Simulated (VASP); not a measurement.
# GaN (P1) in VASP: single point with PBE

Aim: the single point of GaN with PBE.

Program: VASP 6.6.1. These are calculated values, not measurements. Logs are shortened: lines on timing, memory, paths and dates and some standing lists are left out, and cuts for length are marked.

**1. The cell of the first run**

The typed cell holds 8 atoms: a = 4.341 Å, b = 4.688 Å, c = 4.642 Å, α = 91.84°, β = 94.44°, γ = 95.43°.

**2. Single point, PBE (atoms moved at random and the cell strained at random)**

INCAR

```
  PREC = Accurate
  ENCUT = 520
  EDIFF = 1E-6
  ISMEAR = 0
  SIGMA = 0.05
  LREAL = False
  LASPH = True
  NELM = 100
  ALGO = Normal
  ISIF = 2
  LWAVE = False
  LCHARG = False
  GGA = PE
  NBANDS = 46
```

KPOINTS

```
regular mesh
0
Gamma
  6 6 6
```

POSCAR

```
GaN
1.0
    4.3320188542      0.2150989720      0.1756835027
   -0.2150989720     -4.6820697395      0.0788450204
   -0.1756835027      0.0788450204     -4.6378029002
Ga N
4 4
Direct
    0.0134537562      0.0047069497      0.0008760214
    0.5158055344      0.4860399921      0.0114044992
    0.4985932409     -0.0059852847      0.4907374636
    0.0186107520      0.4995465943      0.4870386312
    0.7414900891      0.7243441996      0.7513662333
    0.2423991444      0.2760097648      0.7405464424
    0.2436110288      0.7559274136      0.2686986941
    0.7260364542      0.2594103706      0.2493320148
```

Potentials or basis: VASP PAW PBE potentials, release 64 (Ga_d, N).

The run is started by

```bash
$ cat potpaw_PBE.64/Ga_d/POTCAR potpaw_PBE.64/N/POTCAR > POTCAR
$ mpirun -np 1 vasp_std > vasp.out
```

OUTCAR:

```text
PREC = Accurate
   ENCUT = 520
   EDIFF = 1E-6
   ISMEAR = 0
   LREAL = False
   LASPH = True
   NELM = 100
   ISIF = 2
   GGA = PE

 ion  position               nearest neighbor table
   1  0.013  0.005  0.001-   5 1.96   7 2.01   6 2.03   8 2.17
   2  0.516  0.486  0.011-   8 1.81   6 1.85   5 1.93   7 2.20
   3  0.499  0.994  0.491-   7 1.75   8 1.95   5 2.08   6 2.17
   4  0.019  0.500  0.487-   7 1.85   6 1.88   8 1.88   5 2.11
   5  0.741  0.724  0.751-   2 1.93   1 1.96   3 2.08   4 2.11
   6  0.242  0.276  0.741-   2 1.85   4 1.88   1 2.03   3 2.17
   7  0.244  0.756  0.269-   3 1.75   4 1.85   1 2.01   2 2.20
   8  0.726  0.259  0.249-   2 1.81   4 1.88   3 1.95   1 2.17

  LATTYP: Found a triclinic cell.
 ALAT       =     4.6876711863
 B/A-ratio  =     1.4296731962
 C/A-ratio  =     1.5676464649
 COS(alpha) =     0.0012545377
 COS(beta)  =     0.5617808574
 COS(gamma) =     0.7216478410

  Lattice vectors:

 A1 = (   0.2150989720,   4.6820697395,  -0.0788450204)
 A2 = (   0.0394154693,   4.7609147599,  -4.7166479206)
 A3 = (  -3.9412363795,   4.3881257471,   4.3832743771)

Analysis of symmetry for initial positions (statically):
=====================================================================
 Subroutine PRICEL returns:
 Original cell was already a primitive cell.

 Routine SETGRP: Setting up the symmetry group for a
 triclinic supercell.

 Subroutine GETGRP returns: Found  1 space group operations
 (whereof  1 operations were pure point group operations)
 out of a pool of  2 trial point group operations.

The static configuration has the point symmetry C_1 .

Analysis of symmetry for dynamics (positions and initial velocities):
=====================================================================
 Subroutine PRICEL returns:
 Original cell was already a primitive cell.

 Routine SETGRP: Setting up the symmetry group for a
 triclinic supercell.

 Subroutine GETGRP returns: Found  1 space group operations
 (whereof  1 operations were pure point group operations)
 out of a pool of  2 trial point group operations.

The dynamic configuration has the point symmetry C_1 .

 Subroutine INISYM returns: Found  1 space group operations
 (whereof  1 operations are pure point group operations),
 and found     1 'primitive' translations

----------------------------------------------------------------------------------------

                                     Primitive cell

  volume of cell :      93.6757

  direct lattice vectors                    reciprocal lattice vectors
     4.332018854  0.215098972  0.175683503     0.231738823 -0.010797232 -0.008962001
    -0.215098972 -4.682069740  0.078845020     0.010797232 -0.214144987 -0.004049582
    -0.175683503  0.078845020 -4.637802900     0.008962001 -0.004049582 -0.216027672

  length of vectors
     4.340912302  4.687671186  4.641798894     0.232163261  0.214455251  0.216251409

  position of ions in fractional coordinates (direct lattice)
     0.013453756  0.004706950  0.000876021
     0.515805534  0.486039992  0.011404499
     0.498593241  0.994014715  0.490737464
     0.018610752  0.499546594  0.487038631
     0.741490089  0.724344200  0.751366233
     0.242399144  0.276009765  0.740546442
     0.243611029  0.755927414  0.268698694
     0.726036454  0.259410371  0.249332015

  ion indices of the primitive-cell ions
   primitive index   ion index
                 1           1
                 2           2
                 3           3
                 4           4
                 5           5
                 6           6
                 7           7
                 8           8

----------------------------------------------------------------------------------------

 KPOINTS: regular mesh

Automatic generation of k-mesh.
 Grid dimensions read from file:
 generate k-points for:    6    6    6

 Generating k-lattice:

  Cartesian coordinates                     Fractional coordinates (reciprocal lattice)
     0.038623137 -0.001799539 -0.001493667     0.166666667  0.000000000 -0.000000000
     0.001799539 -0.035690831 -0.000674930     0.000000000  0.166666667  0.000000000
     0.001493667 -0.000674930 -0.036004612     0.000000000  0.000000000  0.166666667

  Length of vectors
     0.038693877  0.035742542  0.036041901

  Shift w.r.t. Gamma in fractional coordinates (k-lattice)
     0.000000000  0.000000000  0.000000000

 Subroutine IBZKPT returns following result:
 ===========================================

 Found    112 irreducible k-points:

 Following reciprocal coordinates:
            Coordinates               Weight
  0.000000  0.000000  0.000000      1.000000
  0.166667 -0.000000 -0.000000      2.000000
  0.333333 -0.000000 -0.000000      2.000000
  0.500000 -0.000000  0.000000      1.000000
  0.000000  0.166667  0.000000      2.000000
  0.166667  0.166667  0.000000      2.000000
[... 16 lines left out ...]
  0.333333 -0.000000  0.166667      2.000000
  0.500000  0.000000  0.166667      2.000000
 [... further k-points ...]
   k-points           NKPTS =    112   k-points in BZ     NKDIM =    112   number of bands    NBANDS=     46
   number of dos      NEDOS =    301   number of ions     NIONS =      8
   total plane-waves  NPLWV =  41472
   dimension x,y,z NGX =    32 NGY =   36 NGZ =   36
   dimension x,y,z NGXF=    64 NGYF=   72 NGZF=   72
   ions per type =               4   4
   NGX,Y,Z   is equivalent  to a cutoff of  12.26, 12.77, 12.89 a.u.
   NGXF,Y,Z  is equivalent  to a cutoff of  24.51, 25.53, 25.79 a.u.
 SYSTEM =  unknown system
   PREC   = accura    normal or accurate (medium, high low for compatibility)
   ISTART =      0    job   : 0-new  1-cont  2-samecut
   ICHARG =      2    charge: 1-file 2-atom 10-const
   ISPIN  =      1    spin polarized calculation?
   LNONCOLLINEAR =      F non collinear calculations
   LSORBIT =      F    spin-orbit coupling
   LASPH  =      T    aspherical Exc in radial PAW
   ENCUT  =  520.0 eV  38.22 Ry    6.18 a.u.   8.07  8.72  8.63*2*pi/ulx,y,z
   NELM   =    100;   NELMIN=  2; NELMDL= -5     # of ELM steps
   EDIFF  = 0.1E-05   stopping-criterion for ELM
   LREAL  =      F    real-space projection
   EDIFFG = 0.1E-04   stopping-criterion for IOM
   NSW    =      0    number of steps for IOM
   IBRION =     -1    ionic relax: 0-MD 1-quasi-New 2-CG
   NFREE  =      0    steps in history (QN), initial steepest desc. (CG)
   ISIF   =      2    stress and relaxation
   ISYM   =      2    0-nonsym 1-usesym 2-fastsym
   POTIM  = 0.5000    time-step for ionic-motion
   TEBEG  =    0.0;   TEEND  =   0.0 temperature during run
   PSTRESS=    0.0 pullay stress
   NELECT =      72.0000    total number of electrons
   NUPDOWN=      -1.0000    fix difference up-down
   EMIN   =  10.00;   EMAX   =-10.00  energy-range for DOS
   EFERMI =   0.00;   METHOD = LEGACY
   ISMEAR =     0;   SIGMA  =   0.05  broadening in eV -4-tet -1-fermi 0-gaus
   EFERMI_NEDOS =   21; number of points for ismear=-14 and -15
   IALGO  =     38    algorithm
   IMIX   =      4    mixing-type and parameters
     AMIX     =   0.40;   BMIX     =  1.00
     AMIX_MAG =   1.60;   BMIX_MAG =  1.00
  volume/ion in A,a.u.               =      11.71        79.02
  Fermi-wavevector in a.u.,A,eV,Ry     =   1.499604  2.833841 30.596956  2.248813
  Thomas-Fermi vector in A             =   2.611213
   LORBIT       =      0    0 simple, 1 ext, 2 COOP (PROOUT), +10 PAW based schemes
   GGA     = PE    functional components
   LHFCALC =     F    Hartree Fock is set to
   AEXX    =    0.0000 exact exchange contribution
   IVDW    =     0    specifies the selected vdW correction
   LEPSILON=     F    determine dielectric tensor
   LRPA    =     F    only Hartree local field effects (RPA)
 non-spin polarized calculation
 Gauss-broadening in eV      SIGMA  =   0.05
  energy-cutoff  :      520.00
  volume of cell :       93.68
 maximum number of plane-waves:      2540
   NGX = 17   NGY = 17   NGZ = 17

 number of electron      72.0000031 magnetization

 Free energy of the ion-electron system (eV)
  ---------------------------------------------------
  ext. energy  EPLUGINS =         0.00000000
  ---------------------------------------------------
  free energy    TOTEN  =       -46.72394145 eV

  energy without entropy =      -46.72394145  energy(sigma->0) =      -46.72394145

 E-fermi :   5.6256     XC(G=0): -11.5433

 val. band max:        5.3793655409   @ k =   0.0000   0.0000   0.0000
 cond. band min:       6.3069605830   @ k =   0.0000   0.0000   0.0000
 fundamental gap:      0.9275950421
 Fermi energy:         5.6256184831

 k-point     1 :       0.0000    0.0000    0.0000
  band No.  band energies     occupation
      1     -11.0189      2.00000
      2     -10.1972      2.00000
      3      -9.8822      2.00000
      4      -9.5049      2.00000
      5      -8.5727      2.00000
      6      -8.5186      2.00000
[... 38 lines left out ...]
     45      14.9733      0.00000
     46      15.9381      0.00000

 k-point     2 :       0.1667   -0.0000   -0.0000
  band No.  band energies     occupation
      1     -10.9266      2.00000
      2     -10.2086      2.00000
      3      -9.8858      2.00000
      4      -9.5000      2.00000
      5      -8.5551      2.00000
      6      -8.5060      2.00000
[... 38 lines left out ...]
     45      15.1297      0.00000
     46      15.8977      0.00000

 k-point     3 :       0.3333   -0.0000   -0.0000
  band No.  band energies     occupation
      1     -10.7033      2.00000
      2     -10.2520      2.00000
      3      -9.8959      2.00000
      4      -9.4896      2.00000
      5      -8.5144      2.00000
      6      -8.4802      2.00000
[... 1018 lines left out ...]
     45      15.2551      0.00000
     46      15.7153      0.00000

 k-point    24 :       0.5000    0.0000    0.1667
  band No.  band energies     occupation
      1     -10.5272      2.00000
      2     -10.3013      2.00000
      3      -9.9084      2.00000
      4      -9.4858      2.00000
      5      -8.4969      2.00000
      6      -8.4542      2.00000
[... 38 lines left out ...]
     45      14.9066      0.00000
     46      15.4164      0.00000

 [... further k-points ...]

------------------------ aborting loop because EDIFF is reached ----------------------------------------

  FORCE on cell =-STRESS in cart. coord.  units (eV):
  Direction    XX          YY          ZZ          XY          YZ          ZX
  --------------------------------------------------------------------------------------
  -------------------------------------------------------------------------------------
  Total        7.4079452      2.4650610      3.0837893     -9.5631352      1.9582491     -9.0890804
  in kB      126.7013735     42.1610321     52.7434175   -163.5625438     33.4928033   -155.4545753
  external PRESSURE =      73.8686077 kB  Pullay stress =       0.0000000 kB

 VOLUME and BASIS-vectors are now :
 -----------------------------------------------------------------------------
  energy-cutoff  :      520.00
  volume of cell :       93.68
      direct lattice vectors                 reciprocal lattice vectors
     4.332018854  0.215098972  0.175683503     0.231738823 -0.010797232 -0.008962001
    -0.215098972 -4.682069740  0.078845020     0.010797232 -0.214144987 -0.004049582
    -0.175683503  0.078845020 -4.637802900     0.008962001 -0.004049582 -0.216027672

 POSITION                                       TOTAL-FORCE (eV/Angst)
 -----------------------------------------------------------------------------------
      0.05712     -0.01908     -0.00133        -0.838525      0.198110      0.640248
      2.12793     -2.16382      0.07605        -0.781434     -2.156420      0.870584
      1.85989     -4.50811     -2.10998         1.947985     -1.797374     -2.945331
     -0.11239     -2.29651     -2.21613        -1.402764     -0.499059     -1.604434
      2.92434     -3.17269     -3.29731         0.713002     -1.635916      0.378539
      0.86061     -1.18177     -3.37016        -0.099996      2.641798     -0.304140
      0.84552     -3.46572     -1.14377        -1.024667      1.112107      3.294129
      3.04560     -1.03875     -1.00835         1.486399      2.136753     -0.329595
 -----------------------------------------------------------------------------------
    total drift:                               -0.000092      0.000470     -0.000219

  FREE ENERGIE OF THE ION-ELECTRON SYSTEM (eV)
  ---------------------------------------------------
  free  energy   TOTEN  =       -46.7239414496 eV

  energy  without entropy=      -46.7239414496  energy(sigma->0) =      -46.72394145
```

Wall time 6.6 min (1 thread of AMD EPYC 7R13 (Zen 3), shared host); peak memory 0.41 GiB.

What came out:

```
Free energy            : -46.7239 eV
Pressure               : 7.4 GPa
Largest force          : 3.962 eV/Å
Band gap on the k mesh : 0.93 eV
```

Forces on the atoms (eV/Å):
```
Ga  -0.839  0.198  0.640
Ga  -0.781 -2.156  0.871
Ga   1.948 -1.797 -2.945
Ga  -1.403 -0.499 -1.604
N    0.713 -1.636  0.379
N   -0.100  2.642 -0.304
N   -1.025  1.112  3.294
N    1.486  2.137 -0.330
```

Stress tensor (GPa, compression positive):
```
 12.67 -16.36 -15.55
-16.36   4.22   3.35
-15.55   3.35   5.27
```

Levels at points of the mesh, in eV from the valence-band top:
| k point | band 32 | band 33 | band 34 | band 35 | band 36 | band 37 | band 38 | band 39 | band 40 | band 41 |
| --- | --- | --- | --- | --- | --- | --- | --- | --- | --- | --- |
| (0.00, 0.00, 0.00) | -2.37 | -2.22 | -0.62 | -0.40 | 0.00 | 0.93 | 2.29 | 2.99 | 3.32 | 5.31 |
| (0.50, 0.00, 0.00) | -3.18 | -2.44 | -2.08 | -1.77 | -1.55 | 3.82 | 4.07 | 5.54 | 5.85 | 6.17 |
| (0.00, 0.50, 0.00) | -3.32 | -2.06 | -1.75 | -1.52 | -0.99 | 3.57 | 3.98 | 5.11 | 5.49 | 6.76 |
| (0.50, 0.50, 0.00) | -3.16 | -1.54 | -1.38 | -1.04 | -0.61 | 4.69 | 4.99 | 5.81 | 6.25 | 6.79 |
| (0.00, 0.00, 0.50) | -3.42 | -2.30 | -1.73 | -1.55 | -0.87 | 3.51 | 3.93 | 5.25 | 5.70 | 6.60 |
| (0.50, 0.00, 0.50) | -3.20 | -1.43 | -1.15 | -1.07 | -0.75 | 4.82 | 5.44 | 5.46 | 6.26 | 6.66 |
| (0.00, 0.50, 0.50) | -2.55 | -2.06 | -1.79 | -1.27 | -1.10 | 4.38 | 4.94 | 5.54 | 6.14 | 6.44 |
| (0.50, 0.50, 0.50) | -1.21 | -1.15 | -1.03 | -0.84 | -0.43 | 3.08 | 3.76 | 4.14 | 4.33 | 7.55 |

Caveat: the cell differs from its parent crystal (atoms moved at random and the cell strained at random); the cell stands under pressure; forces of over 1 eV/Å act on the atoms, so gaps and moduli don't describe the material at rest.
